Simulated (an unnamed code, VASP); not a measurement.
**Cd in VASP and in the unnamed code**

```xyz
4
Lattice="2.9411 -1.9439 0.0000 2.9411 1.9439 0.0000 0.0000 0.0000 7.9295" Properties=species:S:1:pos:R:3 pbc="T T T"
Cd    2.9411   -1.3607    0.9277
Cd    2.9411   -0.5832    4.8925
Cd    2.9411    1.3607    7.0017
Cd    2.9411    0.5832    3.0370
```

Alike in both runs: task relaxation of cell and atoms; functional r2SCAN; k mesh 6 × 6 × 2; occupations gaussian, width 0.1 eV; no spin polarisation.

|  | VASP | unnamed code |
| --- | --- | --- |
| version | VASP 6.6.1 | unnamed code |
| potentials or method | VASP PAW PBE potentials, release 64 (Cd) | scalar-relativistic, plane waves, PAW |
| plane-wave cutoff (eV) | 600 | 500 |
| valence electrons in the cell | 48 | 80 |

```csv
,VASP,unnamed code,unnamed code less VASP
"gap on the k mesh at the Fermi level, each at its own relaxed structure (eV)",none,none,-
relaxed volume (Å³/atom),22.03,22.97,+0.943
relaxed length of the cell vector where the two differ most in proportion (Å),8.622,10.326,+1.7042
```

VASP's potentials were made for PBE, not for r2SCAN. A gap of «none» marks a metal or a gap that the smearing closes. One of these differences is far larger than is usual between the two programs; its cause wasn't traced. VASP's potentials hold 48 valence electrons a cell and the unnamed code's 80, so a difference there can come from the potentials and not from the codes.

The k mesh is coarse, so the values compare programs but aren't converged.
